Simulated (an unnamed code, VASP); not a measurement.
**BaTiO3 in VASP and in the unnamed code**

Contents of INCAR:

```
ALGO = Normal
EDIFF = 1E-6
EDIFFG = -0.01
ENCUT = 600
GGA = PE
IBRION = 2
ISIF = 3
ISMEAR = 0
LASPH = True
LCHARG = False
LREAL = False
LWAVE = False
NELM = 60
NSW = 100
PREC = Accurate
SIGMA = 0.02
```

Contents of KPOINTS:

```
k-points
0
Gamma
  6 6 6
```

The input POSCAR:

```
BaTiO3
1.0
    2.8628964670      1.6528940459      2.3563485123
   -2.8628964670      1.6528940459      2.3563485123
    0.0000000000     -3.3057880917      2.3563485123
Ba Ti O
1 1 3
Direct
    0.0050105865      0.0050105865      0.0050105865
    0.5191677358      0.5191677358      0.5191677358
    0.4883657726      0.4883657726      0.9777901826
    0.4883657726      0.9777901826      0.4883657726
    0.9777901826      0.4883657726      0.4883657726
```

Input for the unnamed code:

```yaml
crystal:
  lattice:
    - [2.862896467, 1.6528940459, 2.3563485123]
    - [-2.862896467, 1.6528940459, 2.3563485123]
    - [0.0, -3.3057880917, 2.3563485123]
  atoms:
    - { symbol: Ba, position: [0.0050105865, 0.0050105865, 0.0050105865] }
    - { symbol: Ti, position: [0.5191677358, 0.5191677358, 0.5191677358] }
    - { symbol: O, position: [0.4883657726, 0.4883657726, 0.9777901826] }
    - { symbol: O, position: [0.4883657726, 0.9777901826, 0.4883657726] }
    - { symbol: O, position: [0.9777901826, 0.4883657726, 0.4883657726] }
basis:
  ecutwfc: 420
kpoints:
  mp_grid: { grid: [6, 6, 6] }
hamiltonian:
  xc: pbe
scf:
  occupations: { method: gaussian, width: 0.02 }
output:
  forces: true
  stress: true
  eigenvalues: true
  write_density: true
  write_potential: true
  elf: true
  volumetric_format: npy
relax:
  adjacent_minimum: "off"
  f_tol: 0.01
  max_steps: 80
  cell: { stress_tol: 0.05 }
```

Alike in both runs: task relaxation of cell and atoms; functional PBE; k mesh 6 × 6 × 6; occupations gaussian, width 0.02 eV; no spin polarisation.

```csv
,VASP,unnamed code
version,VASP 6.6.1,unnamed code
potentials or method,"VASP PAW PBE potentials, release 64 (Ba_sv, Ti_sv, O)","scalar-relativistic, plane waves, PAW"
plane-wave cutoff (eV),600,420
valence electrons in the cell,40,40
```

|  | VASP | unnamed code | unnamed code less VASP |
| --- | --- | --- | --- |
| gap on the k mesh at the Fermi level, each at its own relaxed structure (eV) | 2.57 | 2.63 | +0.055 |
| relaxed volume (Å³/atom) | 13.52 | 13.38 | -0.137 |
| relaxed length of the cell vector where the two differ most in proportion (Å) | 4.073 | 4.060 | -0.0138 |

Neither program's run includes spin-orbit coupling.

Run times:

- unnamed code: 13 s of wall time on 1 thread of an Intel Xeon Platinum 8375C (Ice Lake), started by `dft run input.yaml --threads 1 --pin off --max-ram 2560MiB --backend cpu --events-out ev --progress --plain --runs-dir out`.

Each run was timed once on a shared host, so it is rough. The unnamed code's time covers its whole relaxation, of 2 steps. The unnamed code was a development build. These times show the scale of the cost.
